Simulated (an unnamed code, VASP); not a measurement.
TiSi2 in VASP and in the unnamed code

Contents of INCAR:

```
ALGO     = Normal         # electronic algorithm
EDIFF    = 1E-6           # SCF threshold, eV
ENCUT    = 520            # plane-wave cutoff, eV
GGA      = PS             # functional
ISIF     = 2              # what is computed and relaxed
ISMEAR   = 0              # smearing method
LASPH    = True           # aspherical terms in the spheres
LCHARG   = False          # write CHGCAR
LREAL    = False          # projectors in reciprocal space
LWAVE    = False          # write WAVECAR
NBANDS   = 29             # bands
NELM     = 60             # most SCF steps
PREC     = Accurate       # precision mode
SIGMA    = 0.15           # smearing width, eV
```

Contents of KPOINTS:

```
k-points
0
Gamma
  14 14 12
```

Contents of POSCAR:

```
TiSi2
1.0
    1.7890832419     -6.7907215764      0.0000000000
    1.7890832419      6.7907215764      0.0000000000
    0.0000000000      0.0000000000      3.6175322137
Ti Si
2 4
Direct
    0.8975108623      0.1024891377      0.7500000000
    0.1024891377      0.8975108623      0.2500000000
    0.5599809709      0.4400190291      0.7500000000
    0.4400190291      0.5599809709      0.2500000000
    0.2497198722      0.7502801278      0.7500000000
    0.7502801278      0.2497198722      0.2500000000
```

Input for the unnamed code:

```yaml
crystal:
  lattice:
    - [1.7890832419, -6.7907215764, 0.0]
    - [1.7890832419, 6.7907215764, 0.0]
    - [0.0, 0.0, 3.6175322137]
  atoms:
    - { symbol: Ti, position: [0.8975108623, 0.1024891377, 0.75] }
    - { symbol: Ti, position: [0.1024891377, 0.8975108623, 0.25] }
    - { symbol: Si, position: [0.5599809709, 0.4400190291, 0.75] }
    - { symbol: Si, position: [0.4400190291, 0.5599809709, 0.25] }
    - { symbol: Si, position: [0.2497198722, 0.7502801278, 0.75] }
    - { symbol: Si, position: [0.7502801278, 0.2497198722, 0.25] }
basis:
  ecutwfc: 520.0
kpoints:
  mp_grid: { grid: [14, 14, 12] }
hamiltonian:
  xc: pbesol
  pseudopotentials: { kind: paw, paw: { folder: soft_1 } }
scf:
  occupations: { method: gaussian, width: 0.15 }
output:
  forces: true
  stress: true
  eigenvalues: true
  write_density: true
  write_potential: true
  elf: true
  volumetric_format: npy
```

Change from the starting cell: volume 14.650 Å^3 an atom, stretch along b over the lengths across it, relative to the relaxed cell 1.0000.

Alike in both runs: task single point; functional PBEsol; k mesh 14 × 14 × 12; occupations gaussian, width 0.15 eV; no spin polarisation.

```csv
,VASP,unnamed code
version,VASP 6.6.1,unnamed code
potentials or method,"VASP PAW PBE potentials, release 64 (Ti_sv, Si)","scalar-relativistic, plane waves, PAW"
plane-wave cutoff (eV),520,520
valence electrons in the cell,40,40
```

The unnamed code gave:

- gap on the k mesh at the Fermi level (eV): none
- pressure (GPa): -6.9
- traceless stress, the component that is largest in VASP (GPa): 0.96
- rms of the force components (eV/Å): 0.062

Question: What did VASP give for the same quantities?

Answer: gap on the k mesh at the Fermi level (eV): none; pressure (GPa): -6.8; traceless stress, the component that is largest in VASP (GPa): 0.93; rms of the force components (eV/Å): 0.062.

VASP's potentials were made for PBE, not for PBEsol, and the unnamed code warns of the same on its side. Atom by atom the forces differ by 0.001 eV/Å (rms over components). A gap of «none» marks a metal or a gap that the smearing closes.

How long it took:

|  | VASP | unnamed code |
| --- | --- | --- |
| wall time | not given | 50 s |
| run on | 1 core | 4 threads |
| processor | Intel Xeon 8259CL | Arm Neoverse N1 |
| launch command | `mpirun -np 1 vasp_std > vasp.out` | `dft run input.yaml --threads 4 --pin off --max-ram 8192MiB --backend cpu --events-out ev --progress --plain --runs-dir out` |

Each run was timed once on a host shared with other jobs, which can slow it. A time includes anything else that the run computed. The unnamed code was a development build. These times show the scale of the cost.
